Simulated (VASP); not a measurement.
# MnO2 (P4_2/mnm) in VASP: notebook

Runs on MnO2. Level: PBE. Tasks: single point.

All numbers are computed with VASP 6.6.1; they aren't measurements. Logs are shortened: lines on timing, memory, paths and dates and some standing lists are left out, and cuts for length are marked.

## (1) The cell of the first run

The structure is tetragonal, space group P4_2/mnm (No. 136). Conventional cell: a = 4.398 Å, b = 4.398 Å, c = 2.873 Å, α = 90.00°, β = 90.00°, γ = 90.00°. Within 2.5 Å of Mn (site symmetry mmm) lie 6 O at 1.88 to 1.90 Å. Within 2.5 Å of O (site symmetry m2m) lie 3 Mn at 1.88 to 1.90 Å and 1 O at 2.42 Å.

## (2) Single point, PBE

Input file INCAR:

```
PREC     = Accurate       # precision mode
ENCUT    = 1340           # plane-wave cutoff, eV
EDIFF    = 1E-6           # SCF threshold, eV
ISMEAR   = -1             # smearing method
SIGMA    = 0.02           # smearing width, eV
LREAL    = False          # projectors in reciprocal space
LASPH    = True           # aspherical terms in the spheres
NELM     = 120            # most SCF steps
ALGO     = Normal         # electronic algorithm
ISIF     = 2              # what is computed and relaxed
LWAVE    = False          # write WAVECAR
LCHARG   = False          # write CHGCAR
GGA      = PE             # functional
NBANDS   = 36             # bands
GGA_COMPAT= False
```

Input file KPOINTS:

```
Automatic mesh
0
Gamma
  5 5 7
```

Input file POSCAR:

```
MnO2
1.0
    4.3983000000      0.0000000000      0.0000000000
    0.0000000000      4.3983000000      0.0000000000
    0.0000000000      0.0000000000      2.8730000000
Mn O
2 4
Direct
    0.0000000000      0.0000000000      0.0000000000
    0.5000000000      0.5000000000      0.5000000000
    0.3051500000      0.3051500000      0.0000000000
    0.1948500000      0.8051500000      0.5000000000
    0.6948500000      0.6948500000      0.0000000000
    0.8051500000      0.1948500000      0.5000000000
```

Potentials or basis: VASP PAW PBE potentials, release 64 (Mn_sv, O_h).

The run is started by

```sh
> cat potpaw_PBE.64/Mn_sv/POTCAR potpaw_PBE.64/O_h/POTCAR > POTCAR
> mpirun -np 1 vasp_std > vasp.out
```

OUTCAR:

```text
PREC = Accurate
   ENCUT = 1340
   EDIFF = 1E-6
   ISMEAR = -1
   LREAL = False
   LASPH = True
   NELM = 120
   ISIF = 2
   GGA = PE

 ion  position               nearest neighbor table
   1  0.000  0.000  0.000-   4 1.88   6 1.88   4 1.88   6 1.88   5 1.90   3 1.90
   2  0.500  0.500  0.500-   3 1.88   5 1.88   3 1.88   5 1.88   4 1.90   6 1.90
   3  0.305  0.305  0.000-   2 1.88   2 1.88   1 1.90
   4  0.195  0.805  0.500-   1 1.88   1 1.88   2 1.90
   5  0.695  0.695  0.000-   2 1.88   2 1.88   1 1.90
   6  0.805  0.195  0.500-   1 1.88   1 1.88   2 1.90

  LATTYP: Found a simple tetragonal cell.
 ALAT       =     4.3983000000
 C/A-ratio  =     0.6532069209

  Lattice vectors:

 A1 = (   4.3983000000,   0.0000000000,   0.0000000000)
 A2 = (   0.0000000000,   4.3983000000,   0.0000000000)
 A3 = (   0.0000000000,   0.0000000000,   2.8730000000)

Analysis of symmetry for initial positions (statically):
=====================================================================
 Subroutine PRICEL returns:
 Original cell was already a primitive cell.

 Routine SETGRP: Setting up the symmetry group for a
 simple tetragonal supercell.

 Subroutine GETGRP returns: Found 16 space group operations
 (whereof  8 operations were pure point group operations)
 out of a pool of 16 trial point group operations.

The static configuration has the point symmetry D_2h.
 The point group associated with its full space group is D_4h.

Analysis of symmetry for dynamics (positions and initial velocities):
=====================================================================
 Subroutine PRICEL returns:
 Original cell was already a primitive cell.

 Routine SETGRP: Setting up the symmetry group for a
 simple tetragonal supercell.

 Subroutine GETGRP returns: Found 16 space group operations
 (whereof  8 operations were pure point group operations)
 out of a pool of 16 trial point group operations.

The dynamic configuration has the point symmetry D_2h.
 The point group associated with its full space group is D_4h.

 Subroutine INISYM returns: Found 16 space group operations
 (whereof  8 operations are pure point group operations),
 and found     1 'primitive' translations

----------------------------------------------------------------------------------------

                                     Primitive cell

  volume of cell :      55.5783

  direct lattice vectors                    reciprocal lattice vectors
     4.398300000  0.000000000  0.000000000     0.227360571  0.000000000  0.000000000
     0.000000000  4.398300000  0.000000000     0.000000000  0.227360571  0.000000000
     0.000000000  0.000000000  2.873000000     0.000000000  0.000000000  0.348068221

  length of vectors
     4.398300000  4.398300000  2.873000000     0.227360571  0.227360571  0.348068221

  position of ions in fractional coordinates (direct lattice)
     0.000000000  0.000000000  0.000000000
     0.500000000  0.500000000  0.500000000
     0.305150000  0.305150000  0.000000000
     0.194850000  0.805150000  0.500000000
     0.694850000  0.694850000  0.000000000
     0.805150000  0.194850000  0.500000000

  ion indices of the primitive-cell ions
   primitive index   ion index
                 1           1
                 2           2
                 3           3
                 4           4
                 5           5
                 6           6

----------------------------------------------------------------------------------------

 KPOINTS: Automatic mesh

Automatic generation of k-mesh.
 Grid dimensions read from file:
 generate k-points for:    5    5    7

 Generating k-lattice:

  Cartesian coordinates                     Fractional coordinates (reciprocal lattice)
     0.045472114  0.000000000  0.000000000     0.200000000  0.000000000  0.000000000
     0.000000000  0.045472114  0.000000000     0.000000000  0.200000000  0.000000000
     0.000000000  0.000000000  0.049724032     0.000000000  0.000000000  0.142857143

  Length of vectors
     0.045472114  0.045472114  0.049724032

  Shift w.r.t. Gamma in fractional coordinates (k-lattice)
     0.000000000  0.000000000  0.000000000

 Subroutine IBZKPT returns following result:
 ===========================================

 Found     24 irreducible k-points:

 Following reciprocal coordinates:
            Coordinates               Weight
  0.000000  0.000000  0.000000      1.000000
  0.200000  0.000000  0.000000      4.000000
  0.400000  0.000000  0.000000      4.000000
  0.200000  0.200000  0.000000      4.000000
  0.400000  0.200000  0.000000      8.000000
  0.400000  0.400000  0.000000      4.000000
[... 16 lines left out ...]
  0.400000  0.200000  0.428571     16.000000
  0.400000  0.400000  0.428571      8.000000
   k-points           NKPTS =     24   k-points in BZ     NKDIM =     24   number of bands    NBANDS=     36
   number of dos      NEDOS =    301   number of ions     NIONS =      6
   total plane-waves  NPLWV = 104976
   dimension x,y,z NGX =    54 NGY =   54 NGZ =   36
   dimension x,y,z NGXF=   108 NGYF=  108 NGZF=   72
   ions per type =               2   4
   NGX,Y,Z   is equivalent  to a cutoff of  20.41, 20.41, 20.83 a.u.
   NGXF,Y,Z  is equivalent  to a cutoff of  40.82, 40.82, 41.66 a.u.
 SYSTEM =  unknown system
   PREC   = accura    normal or accurate (medium, high low for compatibility)
   ISTART =      0    job   : 0-new  1-cont  2-samecut
   ICHARG =      2    charge: 1-file 2-atom 10-const
   ISPIN  =      1    spin polarized calculation?
   LNONCOLLINEAR =      F non collinear calculations
   LSORBIT =      F    spin-orbit coupling
   LASPH  =      T    aspherical Exc in radial PAW
   ENCUT  = 1340.0 eV  98.49 Ry    9.92 a.u.  13.13 13.13  8.58*2*pi/ulx,y,z
   NELM   =    120;   NELMIN=  2; NELMDL= -5     # of ELM steps
   EDIFF  = 0.1E-05   stopping-criterion for ELM
   LREAL  =      F    real-space projection
   EDIFFG = 0.1E-04   stopping-criterion for IOM
   NSW    =      0    number of steps for IOM
   IBRION =     -1    ionic relax: 0-MD 1-quasi-New 2-CG
   NFREE  =      0    steps in history (QN), initial steepest desc. (CG)
   ISIF   =      2    stress and relaxation
   ISYM   =      2    0-nonsym 1-usesym 2-fastsym
   POTIM  = 0.5000    time-step for ionic-motion
   TEBEG  =    0.0;   TEEND  =   0.0 temperature during run
   PSTRESS=    0.0 pullay stress
   NELECT =      54.0000    total number of electrons
   NUPDOWN=      -1.0000    fix difference up-down
   EMIN   =  10.00;   EMAX   =-10.00  energy-range for DOS
   EFERMI =   0.00;   METHOD = LEGACY
   ISMEAR =    -1;   SIGMA  =   0.02  broadening in eV -4-tet -1-fermi 0-gaus
   EFERMI_NEDOS =   21; number of points for ismear=-14 and -15
   IALGO  =     38    algorithm
   IMIX   =      4    mixing-type and parameters
     AMIX     =   0.40;   BMIX     =  1.00
     AMIX_MAG =   1.60;   BMIX_MAG =  1.00
  volume/ion in A,a.u.               =       9.26        62.51
  Fermi-wavevector in a.u.,A,eV,Ry     =   1.621453  3.064101 35.771202  2.629109
  Thomas-Fermi vector in A             =   2.715226
   LORBIT       =      0    0 simple, 1 ext, 2 COOP (PROOUT), +10 PAW based schemes
   GGA     = PE    functional components
   LHFCALC =     F    Hartree Fock is set to
   AEXX    =    0.0000 exact exchange contribution
   IVDW    =     0    specifies the selected vdW correction
   LEPSILON=     F    determine dielectric tensor
   LRPA    =     F    only Hartree local field effects (RPA)
 non-spin polarized calculation
  energy-cutoff  :     1340.00
  volume of cell :       55.58
 maximum number of plane-waves:      6245
 NGX is ok and might be reduce to    54

 number of electron      54.0000001 magnetization

 Free energy of the ion-electron system (eV)
  ---------------------------------------------------
  ext. energy  EPLUGINS =         0.00000000
  ---------------------------------------------------
  free energy    TOTEN  =       -46.84934172 eV

  energy without entropy =      -46.83503599  energy(sigma->0) =      -46.84218885

 E-fermi :   7.2920     XC(G=0): -12.0973

 val. band max:        7.2903339523   @ k =   0.4000   0.0000   0.0000
 cond. band min:       7.2951537320   @ k =   0.4000   0.2000   0.2857
 fundamental gap:      0.0048197798
 Fermi energy:         7.2919776669

 k-point     1 :       0.0000    0.0000    0.0000
  band No.  band energies     occupation
      1     -72.7357      2.00000
      2     -72.7325      2.00000
      3     -41.5695      2.00000
      4     -41.5695      2.00000
      5     -41.4275      2.00000
      6     -41.4275      2.00000
[... 28 lines left out ...]
     35      15.0593      0.00000
     36      18.5159      0.00000

 k-point     2 :       0.2000    0.0000    0.0000
  band No.  band energies     occupation
      1     -72.7354      2.00000
      2     -72.7328      2.00000
      3     -41.5690      2.00000
      4     -41.5690      2.00000
      5     -41.4282      2.00000
      6     -41.4281      2.00000
[... 28 lines left out ...]
     35      15.5820      0.00000
     36      18.4782      0.00000

 k-point     3 :       0.4000    0.0000    0.0000
  band No.  band energies     occupation
      1     -72.7346      2.00000
      2     -72.7336      2.00000
      3     -41.5682      2.00000
      4     -41.5682      2.00000
      5     -41.4292      2.00000
      6     -41.4292      2.00000
[... 28 lines left out ...]
     35      16.7708      0.00000
     36      17.9351      0.00000
[... 742 lines left out ...]
 k-point    23 :       0.4000    0.2000    0.4286
  band No.  band energies     occupation
      1     -72.7254      2.00000
      2     -72.7252      2.00000
      3     -41.5607      2.00000
      4     -41.5602      2.00000
      5     -41.4499      2.00000
      6     -41.4487      2.00000
[... 28 lines left out ...]
     35      19.0946      0.00000
     36      19.7663      0.00000

 k-point    24 :       0.4000    0.4000    0.4286
  band No.  band energies     occupation
      1     -72.7253      2.00000
      2     -72.7253      2.00000
      3     -41.5603      2.00000
      4     -41.5599      2.00000
      5     -41.4497      2.00000
      6     -41.4490      2.00000
[... 28 lines left out ...]
     35      18.9418      0.00000
     36      19.2719      0.00000

------------------------ aborting loop because EDIFF is reached ----------------------------------------

  FORCE on cell =-STRESS in cart. coord.  units (eV):
  Direction    XX          YY          ZZ          XY          YZ          ZX
  --------------------------------------------------------------------------------------
  -------------------------------------------------------------------------------------
  Total       -1.6620227     -1.6620227     -4.1350976      0.0000000      0.0000000      0.0000000
  in kB      -47.9117692    -47.9117692   -119.2040543      0.0000000      0.0000000      0.0000000
  external PRESSURE =     -71.6758642 kB  Pullay stress =       0.0000000 kB

 VOLUME and BASIS-vectors are now :
 -----------------------------------------------------------------------------
  energy-cutoff  :     1340.00
  volume of cell :       55.58
      direct lattice vectors                 reciprocal lattice vectors
     4.398300000  0.000000000  0.000000000     0.227360571  0.000000000  0.000000000
     0.000000000  4.398300000  0.000000000     0.000000000  0.227360571  0.000000000
     0.000000000  0.000000000  2.873000000     0.000000000  0.000000000  0.348068221

 POSITION                                       TOTAL-FORCE (eV/Angst)
 -----------------------------------------------------------------------------------
      0.00000      0.00000      0.00000        -0.000000     -0.000000      0.000000
      2.19915      2.19915      1.43650        -0.000000     -0.000000      0.000000
      1.34214      1.34214      0.00000        -0.222331     -0.222331      0.000000
      0.85701      3.54129      1.43650         0.222331     -0.222331      0.000000
      3.05616      3.05616      0.00000         0.222331      0.222331      0.000000
      3.54129      0.85701      1.43650        -0.222331      0.222331      0.000000
 -----------------------------------------------------------------------------------
    total drift:                               -0.000000      0.000000      0.000000

  FREE ENERGIE OF THE ION-ELECTRON SYSTEM (eV)
  ---------------------------------------------------
  free  energy   TOTEN  =       -46.8493417151 eV

  energy  without entropy=      -46.8350359886  energy(sigma->0) =      -46.84218885
```

It took 3.4 min on 1 thread of AMD EPYC 7R13 (Zen 3), shared host; peak memory 0.37 GiB.

Results:

| Item | Value |
| --- | --- |
| Free energy | -46.8493 eV |
| Pressure | -7.2 GPa |
| Largest force | 0.314 eV/Å |
| Band gap on the k mesh | zero (bands 27 and 28 overlap by 0.75 eV) |

Forces on the atoms (eV/Å):
```
Mn   0.000  0.000  0.000
Mn   0.000  0.000  0.000
O   -0.222 -0.222  0.000
O    0.222 -0.222  0.000
O    0.222  0.222  0.000
O   -0.222  0.222  0.000
```

Caveat: the stress differs along the axes, from -12 to -5 GPa; the run has no spin polarisation; semilocal functionals often make such compounds metallic where correlation or magnetic order opens a gap, which also shifts bond lengths. Spin polarisation is off, so any magnetic state and its effect on volume and gap are missing.

## (3) Single point, PBE

Input file INCAR:

```
SYSTEM = MnO2
  ALGO = Normal
  EDIFF = 1E-6
  ENCUT = 1340
  GGA = PE
  GGA_COMPAT = .False.
  ISIF = 2
  ISMEAR = 0
  LASPH = .True.
  LCHARG = .True.
  LELF = .True.
  LREAL = .False.
  LVHAR = .True.
  LWAVE = .False.
  NBANDS = 36
  NELM = 120
  PREC = Accurate
  SIGMA = 0.3
```

Input file KPOINTS:

```
k-points
0
Gamma
  5 5 7
  0 0 0
```

POSCAR is that of step 2.

Potentials or basis: VASP PAW PBE potentials, release 64 (Mn_sv, O_h).

The run is started by

```sh
> cat potpaw_PBE.64/Mn_sv/POTCAR potpaw_PBE.64/O_h/POTCAR > POTCAR
> mpirun -np 1 vasp_std > vasp.out
```

Wall time 3.3 min (1 thread of Intel Xeon Platinum 8259CL at 2.50GHz (Skylake/Cascade Lake), shared host); peak memory 0.4 GiB.

It converged, with:

- Free energy: -47.0446 eV
- Pressure: -6.4 GPa
- Largest force: 0.257 eV/Å
- Band gap on the k mesh: zero (bands 27 and 28 overlap by 0.76 eV)

Forces in eV/Å, atoms in the order of the input:
```
Mn   0.000  0.000  0.000
Mn   0.000  0.000  0.000
O   -0.182 -0.182  0.000
O    0.182 -0.182  0.000
O    0.182  0.182  0.000
O   -0.182  0.182  0.000
```

Stress tensor (GPa, compression positive):
```
 -4.33   0.00   0.00
  0.00  -4.33   0.00
  0.00   0.00 -10.42
```

Levels at points of the mesh, in eV from the Fermi level:
| k point | band 25 | band 26 | band 27 | band 28 | band 29 | band 30 |
| --- | --- | --- | --- | --- | --- | --- |
| (0.00, 0.00, 0.00) | -1.00 | -0.68 | -0.68 | -0.61 | -0.50 | 1.03 |

Caveat: the stress differs along the axes, from -10 to -4 GPa; so wide a smearing shifts energies and pressures; the run has no spin polarisation; semilocal functionals often make such compounds metallic where correlation or magnetic order opens a gap, which also shifts bond lengths. With open d or f shells a metallic result of PBE can be an artefact of self-interaction; +U or a hybrid may open a gap.
